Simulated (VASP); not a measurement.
# LiTlS2 in VASP: notebook

LiTlS2 is run at these levels: r2SCAN, PBE; tasks: single point.

All numbers are computed with VASP 6.6.1; they aren't measurements. Logs are shortened: lines on timing, memory, paths and dates and some standing lists are left out, and cuts for length are marked.

## 1. The cell of the first run

Symmetry: P3m1, No. 156, trigonal system. Conventional cell: a = 4.064 Å, b = 4.064 Å, c = 6.506 Å, α = 90.00°, β = 90.00°, γ = 120.00°. Li (site symmetry 3m) has 4 S at 2.39 to 2.49 Å within 3.2 Å. Tl (site symmetry 3m) has 4 S at 2.41 to 2.62 Å within 3.2 Å. S (site symmetry 3m) has 1 Li at 2.49 Å and 3 Tl at 2.62 Å within 3.3 Å. S (site symmetry 3m) has 3 Li at 2.39 Å and 1 Tl at 2.41 Å within 3.2 Å.

## 2. Single point, r2SCAN (uniaxial z strain -2.8%)

POSCAR reads:

```
LiTlS2
1.0
    4.0644549585      0.0000000000      0.0000000000
   -2.0322274792      3.5199212466      0.0000000000
    0.0000000000      0.0000000000      6.5058166760
Li Tl S
1 1 2
Direct
    0.3333333333      0.6666666667     -0.0313393470
    0.6666666667      0.3333333333      0.5300439929
    0.3333333333      0.6666666667      0.3514821727
    0.6666666667      0.3333333333      0.8998131815
```

INCAR.step1 reads:

```
SYSTEM = LiTlS2
PREC     = Accurate       ! precision mode
ENCUT    = 520            ! plane-wave cutoff, eV
ISMEAR   = -1             ! smearing method
SIGMA    = 0.02           ! smearing width, eV
LREAL    = .FALSE.        ! projectors in reciprocal space
LASPH    = .TRUE.         ! aspherical terms in the spheres
NELM     = 100            ! most SCF steps
NBANDS   = 22             ! bands
GGA      = PE             ! functional
ALGO     = Normal         ! electronic algorithm
EDIFF    = 1E-4           ! SCF threshold, eV
LWAVE    = .TRUE.         ! write WAVECAR
LCHARG   = .FALSE.        ! write CHGCAR
```

INCAR.step2 reads:

```
SYSTEM = LiTlS2
PREC     = Accurate       ! precision mode
ENCUT    = 520            ! plane-wave cutoff, eV
EDIFF    = 1E-6           ! SCF threshold, eV
ISMEAR   = -1             ! smearing method
SIGMA    = 0.02           ! smearing width, eV
LREAL    = .FALSE.        ! projectors in reciprocal space
LASPH    = .TRUE.         ! aspherical terms in the spheres
NELM     = 100            ! most SCF steps
ALGO     = Normal         ! electronic algorithm
ISIF     = 2              ! what is computed and relaxed
LWAVE    = .FALSE.        ! write WAVECAR
LCHARG   = .FALSE.        ! write CHGCAR
METAGGA  = R2SCAN         ! meta-GGA
LMIXTAU  = .TRUE.       
NBANDS   = 22             ! bands
ISTART   = 1
```

KPOINTS reads:

```
regular mesh
0
G
  12 12 4
  0 0 0
```

Potentials or basis: VASP PAW PBE potentials, release 64 (Li_sv, Tl_d, S).

On the command line:

```bash
$ cat potpaw_PBE.64/Li_sv/POTCAR potpaw_PBE.64/Tl_d/POTCAR potpaw_PBE.64/S/POTCAR > POTCAR
$ cp INCAR.step1 INCAR
$ mpirun -np 1 vasp_std > vasp.out
$ cp INCAR.step2 INCAR
$ mpirun -np 1 vasp_std > vasp.out
```

OUTCAR:

```text
SYSTEM = LiTlS2
   PREC = Accurate
   ENCUT = 520
   EDIFF = 1E-6
   ISMEAR = -1
   LREAL = .FALSE.
   LASPH = .TRUE.
   NELM = 100
   ISIF = 2
   METAGGA = R2SCAN
   ISTART = 1

 ion  position               nearest neighbor table
   1  0.333  0.667  0.969-   4 2.39   4 2.39   4 2.39   3 2.49
   2  0.667  0.333  0.530-   4 2.41   3 2.62   3 2.62   3 2.62
   3  0.333  0.667  0.351-   1 2.49   2 2.62   2 2.62   2 2.62
   4  0.667  0.333  0.900-   1 2.39   1 2.39   1 2.39   2 2.41

  LATTYP: Found a hexagonal cell.
 ALAT       =     4.0644549585
 C/A-ratio  =     1.6006615259

  Lattice vectors:

 A1 = (   4.0644549585,   0.0000000000,   0.0000000000)
 A2 = (  -2.0322274792,   3.5199212466,   0.0000000000)
 A3 = (   0.0000000000,   0.0000000000,   6.5058166760)

Analysis of symmetry for initial positions (statically):
=====================================================================
 Subroutine PRICEL returns:
 Original cell was already a primitive cell.

 Routine SETGRP: Setting up the symmetry group for a
 hexagonal supercell.

 Subroutine GETGRP returns: Found  6 space group operations
 (whereof  6 operations were pure point group operations)
 out of a pool of 24 trial point group operations.

The static configuration has the point symmetry C_3v.

Analysis of symmetry for dynamics (positions and initial velocities):
=====================================================================
 Subroutine PRICEL returns:
 Original cell was already a primitive cell.

 Routine SETGRP: Setting up the symmetry group for a
 hexagonal supercell.

 Subroutine GETGRP returns: Found  6 space group operations
 (whereof  6 operations were pure point group operations)
 out of a pool of 24 trial point group operations.

The dynamic configuration has the point symmetry C_3v.

 Subroutine INISYM returns: Found  6 space group operations
 (whereof  6 operations are pure point group operations),
 and found     1 'primitive' translations

----------------------------------------------------------------------------------------

                                     Primitive cell

  volume of cell :      93.0759

  direct lattice vectors                    reciprocal lattice vectors
     4.064454958  0.000000000  0.000000000     0.246035449  0.142048633  0.000000000
    -2.032227479  3.519921247  0.000000000     0.000000000  0.284097265  0.000000000
     0.000000000  0.000000000  6.505816676     0.000000000  0.000000000  0.153708604

  length of vectors
     4.064454958  4.064454958  6.505816676     0.284097265  0.284097265  0.153708604

  position of ions in fractional coordinates (direct lattice)
     0.333333333  0.666666667  0.968660653
     0.666666667  0.333333333  0.530043993
     0.333333333  0.666666667  0.351482173
     0.666666667  0.333333333  0.899813182

  ion indices of the primitive-cell ions
   primitive index   ion index
                 1           1
                 2           2
                 3           3
                 4           4

----------------------------------------------------------------------------------------

 KPOINTS: regular mesh

Automatic generation of k-mesh.
 Grid dimensions read from file:
 generate k-points for:   12   12    4

 Generating k-lattice:

  Cartesian coordinates                     Fractional coordinates (reciprocal lattice)
     0.020502954  0.011837386  0.000000000     0.083333333  0.000000000  0.000000000
     0.000000000  0.023674772  0.000000000     0.000000000  0.083333333  0.000000000
     0.000000000  0.000000000  0.038427151     0.000000000  0.000000000  0.250000000

  Length of vectors
     0.023674772  0.023674772  0.038427151

  Shift w.r.t. Gamma in fractional coordinates (k-lattice)
     0.000000000  0.000000000  0.000000000

 Subroutine IBZKPT returns following result:
 ===========================================

 Found     69 irreducible k-points:

 Following reciprocal coordinates:
            Coordinates               Weight
  0.000000  0.000000  0.000000      1.000000
  0.083333  0.000000  0.000000      6.000000
  0.166667  0.000000  0.000000      6.000000
  0.250000  0.000000  0.000000      6.000000
  0.333333  0.000000  0.000000      6.000000
  0.416667  0.000000  0.000000      6.000000
[... 16 lines left out ...]
  0.166667  0.000000  0.250000      6.000000
  0.000000  0.166667  0.250000      6.000000
 [... further k-points ...]
   k-points           NKPTS =     69   k-points in BZ     NKDIM =     69   number of bands    NBANDS=     22
   number of dos      NEDOS =    301   number of ions     NIONS =      4
   total plane-waves  NPLWV =  43200
   dimension x,y,z NGX =    30 NGY =   30 NGZ =   48
   dimension x,y,z NGXF=    60 NGYF=   60 NGZF=   96
   ions per type =               1   1   2
   NGX,Y,Z   is equivalent  to a cutoff of  12.27, 12.27, 12.27 a.u.
   NGXF,Y,Z  is equivalent  to a cutoff of  24.54, 24.54, 24.53 a.u.
 SYSTEM =  LiTlS2
   PREC   = accura    normal or accurate (medium, high low for compatibility)
   ISTART =      1    job   : 0-new  1-cont  2-samecut
   ICHARG =      0    charge: 1-file 2-atom 10-const
   ISPIN  =      1    spin polarized calculation?
   LNONCOLLINEAR =      F non collinear calculations
   LSORBIT =      F    spin-orbit coupling
   LASPH  =      T    aspherical Exc in radial PAW
   ENCUT  =  520.0 eV  38.22 Ry    6.18 a.u.   7.56  7.56 12.10*2*pi/ulx,y,z
   NELM   =    100;   NELMIN=  2; NELMDL=  0     # of ELM steps
   EDIFF  = 0.1E-05   stopping-criterion for ELM
   LREAL  =      F    real-space projection
   EDIFFG = 0.1E-04   stopping-criterion for IOM
   NSW    =      0    number of steps for IOM
   IBRION =     -1    ionic relax: 0-MD 1-quasi-New 2-CG
   NFREE  =      0    steps in history (QN), initial steepest desc. (CG)
   ISIF   =      2    stress and relaxation
   ISYM   =      2    0-nonsym 1-usesym 2-fastsym
   POTIM  = 0.5000    time-step for ionic-motion
   TEBEG  =    0.0;   TEEND  =   0.0 temperature during run
   PSTRESS=    0.0 pullay stress
   NELECT =      28.0000    total number of electrons
   NUPDOWN=      -1.0000    fix difference up-down
   EMIN   =  10.00;   EMAX   =-10.00  energy-range for DOS
   EFERMI =   0.00;   METHOD = LEGACY
   ISMEAR =    -1;   SIGMA  =   0.02  broadening in eV -4-tet -1-fermi 0-gaus
   EFERMI_NEDOS =   21; number of points for ismear=-14 and -15
   IALGO  =     38    algorithm
   IMIX   =      4    mixing-type and parameters
     AMIX     =   0.40;   BMIX     =  1.00
     AMIX_MAG =   1.60;   BMIX_MAG =  1.00
  volume/ion in A,a.u.               =      23.27       157.03
  Fermi-wavevector in a.u.,A,eV,Ry     =   1.096937  2.072911 16.371503  1.203271
  Thomas-Fermi vector in A             =   2.233288
   LORBIT       =      0    0 simple, 1 ext, 2 COOP (PROOUT), +10 PAW based schemes
   METAGGA = R2SCAN    functional components
   LHFCALC =     F    Hartree Fock is set to
   AEXX    =    0.0000 exact exchange contribution
   IVDW    =     0    specifies the selected vdW correction
   LEPSILON=     F    determine dielectric tensor
   LRPA    =     F    only Hartree local field effects (RPA)
 non-spin polarized calculation
  energy-cutoff  :      520.00
  volume of cell :       93.08
 maximum number of plane-waves:      2528
   NGX = 15   NGY = 15   NGZ = 25

 number of electron      28.0000002 magnetization

 Free energy of the ion-electron system (eV)
  ---------------------------------------------------
  ext. energy  EPLUGINS =         0.00000000
  ---------------------------------------------------
  free energy    TOTEN  =       -74.37550689 eV

  energy without entropy =      -74.37550640  energy(sigma->0) =      -74.37550664

 E-fermi :   2.5483     XC(G=0):  -9.2238

 val. band max:        2.3600089340   @ k =   0.0000   0.0000   0.0000
 cond. band min:       2.7078225517   @ k =   0.0000   0.0000   0.0000
 fundamental gap:      0.3478136177
 Fermi energy:         2.5482910881

 k-point     1 :       0.0000    0.0000    0.0000
  band No.  band energies     occupation
      1     -42.9195      2.00000
      2     -11.0835      2.00000
      3     -10.1899      2.00000
      4      -9.0871      2.00000
      5      -9.0871      2.00000
      6      -8.8409      2.00000
[... 14 lines left out ...]
     21      11.2908      0.00000
     22      12.3186      0.00000

 k-point     2 :       0.0833    0.0000    0.0000
  band No.  band energies     occupation
      1     -42.9194      2.00000
      2     -11.0679      2.00000
      3     -10.1838      2.00000
      4      -9.0782      2.00000
      5      -9.0574      2.00000
      6      -8.8439      2.00000
[... 14 lines left out ...]
     21      11.4652      0.00000
     22      11.9615      0.00000

 k-point     3 :       0.1667    0.0000    0.0000
  band No.  band energies     occupation
      1     -42.9193      2.00000
      2     -11.0288      2.00000
      3     -10.1662      2.00000
      4      -9.0550      2.00000
      5      -8.9725      2.00000
      6      -8.8419      2.00000
[... 14 lines left out ...]
     21      11.4741      0.00000
     22      11.9529      0.00000

 k-point     4 :       0.2500    0.0000    0.0000
  band No.  band energies     occupation
      1     -42.9192      2.00000
      2     -10.9839      2.00000
      3     -10.1404      2.00000
      4      -9.0280      2.00000
      5      -8.9147      2.00000
      6      -8.8229      2.00000
[... 14 lines left out ...]
     21      11.5740      0.00000
     22      12.5006      0.00000

 k-point     5 :       0.3333    0.0000    0.0000
  band No.  band energies     occupation
      1     -42.9190      2.00000
      2     -10.9488      2.00000
      3     -10.1126      2.00000
      4      -9.0077      2.00000
      5      -8.9203      2.00000
      6      -8.8032      2.00000
[... 14 lines left out ...]
     21      11.8811      0.00000
     22      12.9531      0.00000

 k-point     6 :       0.4167    0.0000    0.0000
  band No.  band energies     occupation
      1     -42.9189      2.00000
      2     -10.9291      2.00000
      3     -10.0911      2.00000
      4      -8.9974      2.00000
      5      -8.9305      2.00000
      6      -8.7835      2.00000
[... 14 lines left out ...]
     21      12.0841      0.00000
     22      13.2640      0.00000

 k-point     7 :       0.5000    0.0000    0.0000
  band No.  band energies     occupation
      1     -42.9188      2.00000
      2     -10.9230      2.00000
      3     -10.0830      2.00000
      4      -8.9945      2.00000
      5      -8.9346      2.00000
      6      -8.7753      2.00000
[... 324 lines left out ...]
      6      -8.8412      2.00000
[... 14 lines left out ...]
     21      11.0705      0.00000
     22      11.6433      0.00000

 k-point    21 :       0.0833    0.0000    0.2500
  band No.  band energies     occupation
      1     -42.9194      2.00000
      2     -11.0500      2.00000
      3     -10.1615      2.00000
      4      -9.0782      2.00000
      5      -9.0560      2.00000
      6      -8.8440      2.00000
[... 14 lines left out ...]
     21      11.2058      0.00000
     22      11.8887      0.00000

 k-point    22 :       0.0000    0.0833    0.2500
  band No.  band energies     occupation
      1     -42.9194      2.00000
      2     -11.0500      2.00000
      3     -10.1615      2.00000
      4      -9.0783      2.00000
      5      -9.0556      2.00000
      6      -8.8441      2.00000
[... 14 lines left out ...]
     21      11.2680      0.00000
     22      11.8709      0.00000

 k-point    23 :       0.1667    0.0000    0.2500
  band No.  band energies     occupation
      1     -42.9193      2.00000
      2     -11.0147      2.00000
      3     -10.1425      2.00000
      4      -9.0552      2.00000
      5      -8.9689      2.00000
      6      -8.8399      2.00000
[... 14 lines left out ...]
     21      11.6326      0.00000
     22      11.9077      0.00000

 k-point    24 :       0.0000    0.1667    0.2500
  band No.  band energies     occupation
      1     -42.9193      2.00000
      2     -11.0151      2.00000
      3     -10.1422      2.00000
      4      -9.0553      2.00000
      5      -8.9658      2.00000
      6      -8.8412      2.00000
[... 14 lines left out ...]
     21      11.7555      0.00000
     22      12.0870      0.00000

 [... further k-points ...]

------------------------ aborting loop because EDIFF is reached ----------------------------------------

  FORCE on cell =-STRESS in cart. coord.  units (eV):
  Direction    XX          YY          ZZ          XY          YZ          ZX
  --------------------------------------------------------------------------------------
  -------------------------------------------------------------------------------------
  Total        0.2839032      0.2839032      0.8991887      0.0000000      0.0000000      0.0000000
  in kB        4.8870156      4.8870156     15.4783387      0.0000000      0.0000000      0.0000000
  external PRESSURE =       8.4174566 kB  Pullay stress =       0.0000000 kB

 VOLUME and BASIS-vectors are now :
 -----------------------------------------------------------------------------
  energy-cutoff  :      520.00
  volume of cell :       93.08
      direct lattice vectors                 reciprocal lattice vectors
     4.064454958  0.000000000  0.000000000     0.246035449  0.142048633  0.000000000
    -2.032227479  3.519921247  0.000000000     0.000000000  0.284097265  0.000000000
     0.000000000  0.000000000  6.505816676     0.000000000  0.000000000  0.153708604

 POSITION                                       TOTAL-FORCE (eV/Angst)
 -----------------------------------------------------------------------------------
     -0.00000      2.34661      6.30193         0.000000     -0.000000     -0.011905
      2.03223      1.17331      3.44837         0.000000      0.000000      0.038313
     -0.00000      2.34661      2.28668        -0.000000      0.000000     -0.008145
      2.03223      1.17331      5.85402        -0.000000      0.000000     -0.018263
 -----------------------------------------------------------------------------------
    total drift:                                0.000000      0.000000     -0.025315

  FREE ENERGIE OF THE ION-ELECTRON SYSTEM (eV)
  ---------------------------------------------------
  free  energy   TOTEN  =       -74.3755068868 eV

  energy  without entropy=      -74.3755064027  energy(sigma->0) =      -74.37550664
```

It took 4.8 min on 1 thread of Intel Xeon 6975P-C (Granite Rapids), shared host; peak memory 0.3 GiB.

What came out:

| Item | Value |
| --- | --- |
| Free energy | -74.3755 eV |
| Largest force | 0.038 eV/Å |
| Band gap on the k mesh | 0.35 eV |

Forces on the atoms (eV/Å):
```
Li   0.000  0.000 -0.012
Tl   0.000  0.000  0.038
S    0.000  0.000 -0.008
S    0.000  0.000 -0.018
```

Levels at points of the mesh, in eV from the valence-band top:
```csv
k point,band 10,band 11,band 12,band 13,band 14,band 15,band 16,band 17,band 18,band 19
"(0.00, 0.00, 0.00)",-1.32,-1.32,-0.49,0.00,0.00,0.35,5.41,6.20,6.20,7.54
"(0.50, 0.00, 0.00)",-3.21,-2.28,-1.88,-1.74,-0.39,2.20,4.68,6.26,6.56,8.51
"(0.00, 0.00, 0.50)",-2.00,-1.22,-1.22,-0.13,-0.13,1.64,5.43,6.12,6.12,7.05
"(0.50, 0.00, 0.50)",-2.96,-2.12,-1.69,-1.18,-0.67,1.96,3.86,6.13,7.25,7.36
```

Caveat: the cell differs from its parent crystal (uniaxial z strain -2.8%); the cutoff is under 1.25 times the usual one of these potentials, so pressure, stress and relaxed cells hold a basis-set (Pulay) error; the PAW data sets were made with another functional, which shifts forces and pressure a little; spin-orbit coupling is left out, which moves the levels of the heavy elements. A k mesh can miss the band edges.

## 3. Single point, PBE (uniaxial x strain +2.2%)

INCAR reads:

```
SYSTEM = LiTlS2
ALGO     = Normal         ! electronic algorithm
EDIFF    = 1E-7           ! SCF threshold, eV
ENCUT    = 520            ! plane-wave cutoff, eV
GGA      = PE             ! functional
ISIF     = 2              ! what is computed and relaxed
ISMEAR   = -1             ! smearing method
LASPH    = .TRUE.         ! aspherical terms in the spheres
LCHARG   = .FALSE.        ! write CHGCAR
LREAL    = .FALSE.        ! projectors in reciprocal space
LWAVE    = .FALSE.        ! write WAVECAR
NBANDS   = 22             ! bands
NELM     = 100            ! most SCF steps
PREC     = Accurate       ! precision mode
SIGMA    = 0.02           ! smearing width, eV
```

KPOINTS reads:

```
k-points
0
G
  12 12 4
  0 0 0
```

POSCAR reads:

```
LiTlS2
1.0
    4.1522471855      0.0000000000      0.0000000000
   -2.0761235927      3.5199212466      0.0000000000
    0.0000000000      0.0000000000      6.6911618595
Li Tl S
1 1 2
Direct
    0.3356037897      0.6712075793     -0.0306538876
    0.6631948425      0.3263896850      0.5314769331
    0.3289379516      0.6578759033      0.3565247996
    0.6722634162      0.3445268324      0.8926521550
```

Potentials or basis: VASP PAW PBE potentials, release 64 (Li_sv, Tl_d, S).

On the command line:

```bash
$ cat potpaw_PBE.64/Li_sv/POTCAR potpaw_PBE.64/Tl_d/POTCAR potpaw_PBE.64/S/POTCAR > POTCAR
$ mpirun -np 1 vasp_std > vasp.out
```

It took 2.5 min on 1 thread of Intel Xeon 6975P-C (Granite Rapids), shared host; peak memory 0.45 GiB.

It converged, with:

```
Free energy            : -14.6537 eV
Largest force          : 0.194 eV/Å
Band gap on the k mesh : 0.03 eV
```

Forces in eV/Å, atoms in the order of the input:
```
Li   0.000 -0.002 -0.019
Tl   0.000  0.004 -0.035
S    0.000 -0.006 -0.140
S    0.000  0.004  0.194
```

Levels at points of the mesh, in eV from the valence-band top:
| k point | band 11 | band 12 | band 13 | band 14 | band 15 | band 16 | band 17 | band 18 |
| --- | --- | --- | --- | --- | --- | --- | --- | --- |
| (0.00, 0.00, 0.00) | -1.22 | -0.57 | -0.05 | 0.00 | 0.03 | 4.77 | 5.58 | 5.80 |
| (0.50, 0.00, 0.00) | -2.10 | -1.79 | -1.67 | -0.37 | 1.87 | 4.29 | 5.73 | 6.14 |
| (0.00, 0.50, 0.00) | -2.21 | -1.72 | -1.67 | -0.46 | 1.74 | 4.16 | 5.72 | 5.95 |
| (0.00, 0.00, 0.50) | -1.21 | -1.15 | -0.16 | -0.07 | 1.18 | 4.89 | 5.56 | 5.72 |
| (0.50, 0.00, 0.50) | -1.98 | -1.67 | -1.15 | -0.57 | 1.61 | 3.49 | 5.60 | 6.70 |
| (0.00, 0.50, 0.50) | -2.09 | -1.74 | -1.18 | -0.69 | 1.61 | 3.47 | 5.60 | 6.63 |

Caveat: the cell differs from its parent crystal (uniaxial x strain +2.2%); the cutoff is under 1.25 times the usual one of these potentials, so pressure, stress and relaxed cells hold a basis-set (Pulay) error; the smearing spreads over this small gap; spin-orbit coupling is left out, which moves the levels of the heavy elements. A k mesh can miss the band edges.

The gap in the log of VASP goes by the Fermi energy; the results here count the filled bands.